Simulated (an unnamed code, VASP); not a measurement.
# Yb in VASP and in the unnamed code

```
Yb
1.0
     6.23701    0.00000    0.00000
    -3.11851    5.40141    0.00000
     0.00000    0.00000    3.73523
Yb
3
Direct
  0.00000 0.00000 0.00000
  0.33333 0.66667 0.50000
  0.66667 0.33333 0.50000
```

Alike in both runs: task single point; functional RPBE; k mesh 7 × 7 × 10; occupations fermi-dirac, width 0.1 eV; no spin polarisation.

|  | VASP | unnamed code |
| --- | --- | --- |
| version | VASP 6.6.1 | unnamed code |
| potentials or method | VASP PAW PBE potentials, release 64 (Yb) | plane waves (420 eV) with PAW, scalar-relativistic |
| plane-wave cutoff (eV) | 520 | 420 |
| valence electrons in the cell | 72 | 72 |

|  | VASP | unnamed code | unnamed code less VASP |
| --- | --- | --- | --- |
| pressure (GPa) | -0.7 | -1.0 | -0.27 |
| traceless stress, the component that is largest in VASP (GPa) | 0.06 | 0.06 | -0.007 |

VASP's potentials were made for PBE, not for RPBE. With one functional, cell and mesh, what is left measures potentials, basis and numerics.

Neither program's run includes spin-orbit coupling.

Run times:

|  | VASP | unnamed code |
| --- | --- | --- |
| wall time | not given | 15 s |
| run on | 1 core | 2 threads |
| processor | Intel Xeon Platinum 8488C (Sapphire Rapids) | Arm Neoverse V1 |
| launch command | `mpirun -np 1 vasp_std > vasp.out` | not recorded |

Each time is that of a single run on a host shared with other jobs, which can slow it. A time includes anything else that the run computed. The unnamed code was a development build. These times show the scale of the cost.
